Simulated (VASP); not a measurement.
# TeWSe in VASP: single point with PBEsol

Aim: the single point of TeWSe with PBEsol.

Everything below comes from runs of VASP 6.6.1. Logs are shortened: lines on timing, memory, paths and dates and some standing lists are left out, and cuts for length are marked.

**1. The cell of the first run**

The cell holds a slab with vacuum, 3 atoms: a = 3.411 Å, b = 3.411 Å, c = 25.320 Å, α = 90.00°, β = 90.00°, γ = 120.00°.

**2. Single point, PBEsol**

Input file INCAR:

```
SYSTEM = TeWSe
PREC = Accurate ; ENCUT = 400
EDIFF = 1E-6 ; ISMEAR = 0
SIGMA = 0.04 ; LREAL = .False.
LASPH = .True. ; NELM = 120
ALGO = Normal ; ISIF = 2
LWAVE = .False. ; LCHARG = .False.
LDIPOL = .True. ; IDIPOL = 3
DIPOL = 0.5 0.5 0.631 ; GGA = PS
NBANDS = 20 ; GGA_COMPAT = .False.
NELMDL = -8
```

Input file KPOINTS:

```
Automatic mesh
0
Gamma
  12 12 1
  0 0 0
```

Input file POSCAR:

```
TeWSe
1.0
    3.4112732551      0.0000000000      0.0000000000
   -1.7056366275      2.9542492981      0.0000000000
    0.0000000000      0.0000000000     25.3200000000
Se W Te
1 1 1
Direct
    0.3333333333      0.6666666667      0.5640917338
    0.6666666667      0.3333333333      0.6275778369
    0.3333333333      0.6666666667      0.7006317979
```

Potentials or basis: VASP PAW PBE potentials, release 64 (Se, W_sv, Te).

Started as:

```bash
> cat potpaw_PBE.64/Se/POTCAR potpaw_PBE.64/W_sv/POTCAR potpaw_PBE.64/Te/POTCAR > POTCAR
> mpirun -np 1 vasp_std > vasp.out
```

OUTCAR:

```text
SYSTEM = TeWSe
   PREC = Accurate
   ENCUT = 400
   EDIFF = 1E-6
   ISMEAR = 0
   LREAL = .False.
   LASPH = .True.
   NELM = 120
   ISIF = 2
   GGA = PS
   NELMDL = -8

 ion  position               nearest neighbor table
   1  0.333  0.667  0.564-   2 2.54   2 2.54   2 2.54
   2  0.667  0.333  0.628-   1 2.54   1 2.54   1 2.54   3 2.70   3 2.70   3 2.70
   3  0.333  0.667  0.701-   2 2.70   2 2.70   2 2.70

  LATTYP: Found a hexagonal cell.
 ALAT       =     3.4112732551
 C/A-ratio  =     7.4224484838

  Lattice vectors:

 A1 = (   3.4112732551,   0.0000000000,   0.0000000000)
 A2 = (  -1.7056366275,   2.9542492981,   0.0000000000)
 A3 = (   0.0000000000,   0.0000000000,  25.3200000000)

Analysis of symmetry for initial positions (statically):
=====================================================================
 Subroutine PRICEL returns:
 Original cell was already a primitive cell.

 Routine SETGRP: Setting up the symmetry group for a
 hexagonal supercell.

 Subroutine GETGRP returns: Found  6 space group operations
 (whereof  6 operations were pure point group operations)
 out of a pool of 24 trial point group operations.

The static configuration has the point symmetry C_3v.

Analysis of symmetry for dynamics (positions and initial velocities):
=====================================================================
 Subroutine PRICEL returns:
 Original cell was already a primitive cell.

 Routine SETGRP: Setting up the symmetry group for a
 hexagonal supercell.

 Subroutine GETGRP returns: Found  6 space group operations
 (whereof  6 operations were pure point group operations)
 out of a pool of 24 trial point group operations.

The dynamic configuration has the point symmetry C_3v.

 Subroutine INISYM returns: Found  6 space group operations
 (whereof  6 operations are pure point group operations),
 and found     1 'primitive' translations

----------------------------------------------------------------------------------------

                                     Primitive cell

  volume of cell :     255.1687

  direct lattice vectors                    reciprocal lattice vectors
     3.411273255  0.000000000  0.000000000     0.293145675  0.169247734  0.000000000
    -1.705636627  2.954249298  0.000000000     0.000000000  0.338495468  0.000000000
     0.000000000  0.000000000 25.320000000     0.000000000  0.000000000  0.039494471

  length of vectors
     3.411273255  3.411273255 25.320000000     0.338495468  0.338495468  0.039494471

  position of ions in fractional coordinates (direct lattice)
     0.333333333  0.666666667  0.564091734
     0.666666667  0.333333333  0.627577837
     0.333333333  0.666666667  0.700631798

  ion indices of the primitive-cell ions
   primitive index   ion index
                 1           1
                 2           2
                 3           3

----------------------------------------------------------------------------------------

 KPOINTS: Automatic mesh

Automatic generation of k-mesh.
 Grid dimensions read from file:
 generate k-points for:   12   12    1

 Generating k-lattice:

  Cartesian coordinates                     Fractional coordinates (reciprocal lattice)
     0.024428806  0.014103978  0.000000000     0.083333333  0.000000000  0.000000000
     0.000000000  0.028207956  0.000000000     0.000000000  0.083333333  0.000000000
     0.000000000  0.000000000  0.039494471     0.000000000  0.000000000  1.000000000

  Length of vectors
     0.028207956  0.028207956  0.039494471

  Shift w.r.t. Gamma in fractional coordinates (k-lattice)
     0.000000000  0.000000000  0.000000000

 Subroutine IBZKPT returns following result:
 ===========================================

 Found     19 irreducible k-points:

 Following reciprocal coordinates:
            Coordinates               Weight
  0.000000  0.000000  0.000000      1.000000
  0.083333 -0.000000  0.000000      6.000000
  0.166667 -0.000000  0.000000      6.000000
  0.250000 -0.000000  0.000000      6.000000
  0.333333 -0.000000  0.000000      6.000000
  0.416667  0.000000  0.000000      6.000000
[... 11 lines left out ...]
  0.333333  0.250000  0.000000     12.000000
  0.333333  0.333333  0.000000      2.000000
   k-points           NKPTS =     19   k-points in BZ     NKDIM =     19   number of bands    NBANDS=     20
   number of dos      NEDOS =    301   number of ions     NIONS =      3
   total plane-waves  NPLWV =  96768
   dimension x,y,z NGX =    24 NGY =   24 NGZ =  168
   dimension x,y,z NGXF=    48 NGYF=   48 NGZF=  336
   ions per type =               1   1   1
   NGX,Y,Z   is equivalent  to a cutoff of  11.70, 11.70, 11.03 a.u.
   NGXF,Y,Z  is equivalent  to a cutoff of  23.39, 23.39, 22.06 a.u.
 SYSTEM =  TeWSe
   PREC   = accura    normal or accurate (medium, high low for compatibility)
   ISTART =      0    job   : 0-new  1-cont  2-samecut
   ICHARG =      2    charge: 1-file 2-atom 10-const
   ISPIN  =      1    spin polarized calculation?
   LNONCOLLINEAR =      F non collinear calculations
   LSORBIT =      F    spin-orbit coupling
   LASPH  =      T    aspherical Exc in radial PAW
   ENCUT  =  400.0 eV  29.40 Ry    5.42 a.u.   5.56  5.56 41.29*2*pi/ulx,y,z
   NELM   =    120;   NELMIN=  2; NELMDL= -8     # of ELM steps
   EDIFF  = 0.1E-05   stopping-criterion for ELM
   LREAL  =      F    real-space projection
   EDIFFG = 0.1E-04   stopping-criterion for IOM
   NSW    =      0    number of steps for IOM
   IBRION =     -1    ionic relax: 0-MD 1-quasi-New 2-CG
   NFREE  =      0    steps in history (QN), initial steepest desc. (CG)
   ISIF   =      2    stress and relaxation
   ISYM   =      2    0-nonsym 1-usesym 2-fastsym
   POTIM  = 0.5000    time-step for ionic-motion
   TEBEG  =    0.0;   TEEND  =   0.0 temperature during run
   PSTRESS=    0.0 pullay stress
   NELECT =      26.0000    total number of electrons
   NUPDOWN=      -1.0000    fix difference up-down
   EMIN   =  10.00;   EMAX   =-10.00  energy-range for DOS
   EFERMI =   0.00;   METHOD = LEGACY
   ISMEAR =     0;   SIGMA  =   0.04  broadening in eV -4-tet -1-fermi 0-gaus
   EFERMI_NEDOS =   21; number of points for ismear=-14 and -15
   IALGO  =     38    algorithm
   IMIX   =      4    mixing-type and parameters
     AMIX     =   0.40;   BMIX     =  1.00
     AMIX_MAG =   1.60;   BMIX_MAG =  1.00
  volume/ion in A,a.u.               =      85.06       573.99
  Fermi-wavevector in a.u.,A,eV,Ry     =   0.764640  1.444959  7.954970  0.584674
  Thomas-Fermi vector in A             =   1.864586
   LORBIT       =      0    0 simple, 1 ext, 2 COOP (PROOUT), +10 PAW based schemes
   GGA     = PS    functional components
   LHFCALC =     F    Hartree Fock is set to
   AEXX    =    0.0000 exact exchange contribution
   IVDW    =     0    specifies the selected vdW correction
   LEPSILON=     F    determine dielectric tensor
   LRPA    =     F    only Hartree local field effects (RPA)
 non-spin polarized calculation
 Gauss-broadening in eV      SIGMA  =   0.04
  energy-cutoff  :      400.00
  volume of cell :      255.17
 maximum number of plane-waves:      4703
 NGX is ok and might be reduce to    24
   NGX = 11   NGY = 11   NGZ = 83

 dipolmoment           0.000000      0.000000      0.000006 electrons x Angstroem

 number of electron      26.0000000 magnetization

 dipolmoment           0.000000      0.000000     -0.036287 electrons x Angstroem

 Free energy of the ion-electron system (eV)
  ---------------------------------------------------
  ext. energy  EPLUGINS =         0.00000000
  ---------------------------------------------------
  free energy    TOTEN  =       -22.04294314 eV

  energy without entropy =      -22.04294314  energy(sigma->0) =      -22.04294314

 E-fermi :  -1.5252     XC(G=0):  -3.2679

 val. band max:       -1.8767173913   @ k =   0.3333   0.3333   0.0000
 cond. band min:      -0.5015659557   @ k =   0.3333   0.3333   0.0000
 fundamental gap:      1.3751514356
 Fermi energy:        -1.5252332980

 k-point     1 :       0.0000    0.0000    0.0000
  band No.  band energies     occupation
      1     -75.7281      2.00000
      2     -39.9667      2.00000
      3     -39.8774      2.00000
      4     -39.8774      2.00000
      5     -15.9796      2.00000
      6     -14.4438      2.00000
[... 12 lines left out ...]
     19       2.9347      0.00000
     20       3.1788      0.00000

 k-point     2 :       0.0833   -0.0000    0.0000
  band No.  band energies     occupation
      1     -75.7277      2.00000
      2     -39.9646      2.00000
      3     -39.8881      2.00000
      4     -39.8799      2.00000
      5     -15.8886      2.00000
      6     -14.3713      2.00000
[... 12 lines left out ...]
     19       3.1817      0.00000
     20       3.3026      0.00000

 k-point     3 :       0.1667   -0.0000    0.0000
  band No.  band energies     occupation
      1     -75.7266      2.00000
      2     -39.9588      2.00000
      3     -39.9173      2.00000
      4     -39.8868      2.00000
      5     -15.6324      2.00000
      6     -14.1546      2.00000
[... 12 lines left out ...]
     19       3.5989      0.00000
     20       3.6638      0.00000

 k-point     4 :       0.2500   -0.0000    0.0000
  band No.  band energies     occupation
      1     -75.7250      2.00000
      2     -39.9570      2.00000
      3     -39.9508      2.00000
      4     -39.8962      2.00000
      5     -15.2641      2.00000
      6     -13.7989      2.00000
[... 314 lines left out ...]
 k-point    18 :       0.3333    0.2500    0.0000
  band No.  band energies     occupation
      1     -75.7215      2.00000
      2     -40.0082      2.00000
      3     -39.9602      2.00000
      4     -39.9324      2.00000
      5     -14.3263      2.00000
      6     -12.3936      2.00000
[... 12 lines left out ...]
     19       4.5473      0.00000
     20       5.9170      0.00000

 k-point    19 :       0.3333    0.3333    0.0000
  band No.  band energies     occupation
      1     -75.7213      2.00000
      2     -39.9965      2.00000
      3     -39.9785      2.00000
      4     -39.9313      2.00000
      5     -14.2721      2.00000
      6     -12.2775      2.00000
[... 12 lines left out ...]
     19       3.9475      0.00000
     20       6.3320      0.00000

------------------------ aborting loop because EDIFF is reached ----------------------------------------

 vacuum level on the upper side and lower side of the slab       (xc-potential included)        -0.327         0.309

  FORCE on cell =-STRESS in cart. coord.  units (eV):
  Direction    XX          YY          ZZ          XY          YZ          ZX
  --------------------------------------------------------------------------------------
  -------------------------------------------------------------------------------------
  Total       -0.5440819     -0.5440819      0.3125658     -0.0000000     -0.0000000      0.0000000
  in kB       -3.4162334     -3.4162334      1.9625676     -0.0000000     -0.0000000      0.0000000
  external PRESSURE =      -1.6232997 kB  Pullay stress =       0.0000000 kB

 VOLUME and BASIS-vectors are now :
 -----------------------------------------------------------------------------
  energy-cutoff  :      400.00
  volume of cell :      255.17
      direct lattice vectors                 reciprocal lattice vectors
     3.411273255  0.000000000  0.000000000     0.293145675  0.169247734  0.000000000
    -1.705636627  2.954249298  0.000000000     0.000000000  0.338495468  0.000000000
     0.000000000  0.000000000 25.320000000     0.000000000  0.000000000  0.039494471

 POSITION                                       TOTAL-FORCE (eV/Angst)
 -----------------------------------------------------------------------------------
     -0.00000      1.96950     14.28280         0.000000      0.000000     -0.063474
      1.70564      0.98475     15.89027        -0.000000      0.000000     -0.062288
     -0.00000      1.96950     17.74000         0.000000      0.000000      0.125762
 -----------------------------------------------------------------------------------
    total drift:                               -0.000000     -0.000000     -0.000598

  FREE ENERGIE OF THE ION-ELECTRON SYSTEM (eV)
  ---------------------------------------------------
  free  energy   TOTEN  =       -22.0429431385 eV

  energy  without entropy=      -22.0429431385  energy(sigma->0) =      -22.04294314

 vacuum level on the upper side and lower side of the slab         2.825         3.476
```

It took 96 s on 1 thread of Intel Xeon 8481C, shared host; peak memory 0.34 GiB.

What came out:

```
Free energy            : -22.0429 eV
Largest force          : 0.126 eV/Å
Band gap on the k mesh : 1.38 eV
```

Forces in eV/Å, atoms in the order of the input:
```
Se   0.000  0.000 -0.063
W    0.000  0.000 -0.062
Te   0.000  0.000  0.126
```

Levels at points of the mesh, in eV from the valence-band top:
```
           k point  band 11  band 12  band 13  band 14  band 15  band 16
(0.00, 0.00, 0.00)    -0.87    -0.87    -0.17     2.94     2.94     3.76
(0.50, 0.00, 0.00)    -1.89    -0.89    -0.58     2.15     2.36     3.24
```

Caveat: the PAW data sets were made with another functional, which shifts forces and pressure a little; spin-orbit coupling is left out, which moves the levels of the heavy elements.
